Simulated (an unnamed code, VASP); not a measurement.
**MgO in VASP and in the unnamed code**

File INCAR:

```
PREC = Accurate ; ENCUT = 840
EDIFF = 1E-6 ; ISMEAR = 0
SIGMA = 0.05 ; LREAL = F
LASPH = T ; NELM = 120
ALGO = Normal ; ISIF = 2
LWAVE = F ; LCHARG = F
GGA = CA ; NBANDS = 15
GGA_COMPAT = F
```

KPOINTS

```
regular mesh
0
Gamma
  9 9 8
```

File POSCAR:

```
MgO
1.0
    2.9380209034      0.0000000000      0.0000000000
   -1.4690104517      2.6779817780      0.0000000000
    0.0000000000      0.0000000000      2.6796800000
Mg O
1 1
Direct
    0.0000000000      0.0000000000      0.0000000000
    0.3333333333      0.6666666667      0.5000000000
```

Input for the unnamed code:

```yaml
crystal:
  lattice:
    - [2.9380209034, 0.0, 0.0]
    - [-1.4690104517, 2.677981778, 0.0]
    - [0.0, 0.0, 2.67968]
  atoms:
    - { symbol: Mg, position: [0.0, 0.0, 0.0] }
    - { symbol: O, position: [0.3333333333, 0.6666666667, 0.5] }
basis:
  ecutwfc: 420
kpoints:
  mp_grid: { grid: [9, 9, 8] }
hamiltonian:
  xc: lda
scf:
  occupations: { method: gaussian, width: 0.05 }
output:
  forces: true
  stress: true
  eigenvalues: true
```

Change from the starting cell: strain +0.0525 x Voigt [0, 1, 0, 0, 0, 0], atoms carried along.

Alike in both runs: task single point; functional LDA; k mesh 9 × 9 × 8; occupations gaussian, width 0.05 eV; no spin polarisation.

```csv
,VASP,unnamed code
version,VASP 6.6.1,unnamed code
potentials or method,"VASP PAW LDA potentials, release 64 (Mg_sv, O)","scalar-relativistic, plane waves, PAW"
plane-wave cutoff (eV),840,420
valence electrons in the cell,16,16
```

|  | VASP | unnamed code | unnamed code less VASP |
| --- | --- | --- | --- |
| gap on the k mesh at the Fermi level (eV) | 2.42 | 2.41 | -0.012 |
| least direct gap on the mesh (eV) | 2.77 | 2.76 | -0.010 |
| pressure (GPa) | -13.9 | -14.1 | -0.22 |
| traceless stress, the component that is largest in VASP (GPa) | -8.78 | -8.71 | +0.076 |
| rms of the force components (eV/Å) | 0.051 | 0.055 | +0.0039 |

LDA's correlation is that of Perdew and Zunger in VASP and of Perdew and Wang (1992) in the unnamed code. Atom by atom the forces differ by 0.004 eV/Å (rms over components).
